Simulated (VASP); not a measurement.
Write the native input for VASP 6.6.1 that does the following.

```
Task                   : single point
Functional             : PBE
Dispersion             : D3(BJ)
Potentials or basis    : VASP PAW PBE potentials, release 64 (Si, Ru_pv)
Cutoff                 : 500 eV
k mesh                 : 14 × 14 × 14
Occupations            : gaussian, width 0.1 eV
Spin                   : no spin polarisation
Dipole correction      : no
Further INCAR settings : ALGO = Normal; EDIFF = 1e-06; NBANDS = 16
```

The structure of SiRu lies in POSCAR:

```
SiRu
1.0
    2.9070587316      0.0000000000      0.0000000000
    0.0000000000      2.9070587316      0.0000000000
    0.0000000000      0.0000000000      2.9070587316
Si Ru
1 1
Direct
    0.5000000000      0.5000000000      0.5000000000
    0.0000000000      0.0000000000      0.0000000000
```

One way to write it, as run:

INCAR

```
SYSTEM = SiRu
ALGO = Normal
EDIFF = 1E-6
ENCUT = 500
GGA = PE
GGA_COMPAT = .FALSE.
ISIF = 2
ISMEAR = 0
IVDW = 12
LASPH = .TRUE.
LCHARG = .FALSE.
LREAL = .FALSE.
LWAVE = .FALSE.
NBANDS = 16
NELM = 120
PREC = Accurate
SIGMA = 0.1
```

KPOINTS

```
k-points
0
G
  14 14 14
  0 0 0
```

Potentials or basis: VASP PAW PBE potentials, release 64 (Si, Ru_pv).

Run with:

```console
$ cat potpaw_PBE.64/Si/POTCAR potpaw_PBE.64/Ru_pv/POTCAR > POTCAR
$ mpirun -np 1 vasp_std > vasp.out
```

Results of the run:

* Pressure: 0.0 GPa
* Band gap on the k mesh: zero (bands 9 and 10 overlap by 0.97 eV)
* Dispersion energy per atom: -0.593 eV

Wall time 46 s on 1 thread of Intel Xeon 8259CL, with other jobs on the host, peak memory 0.18 GiB.
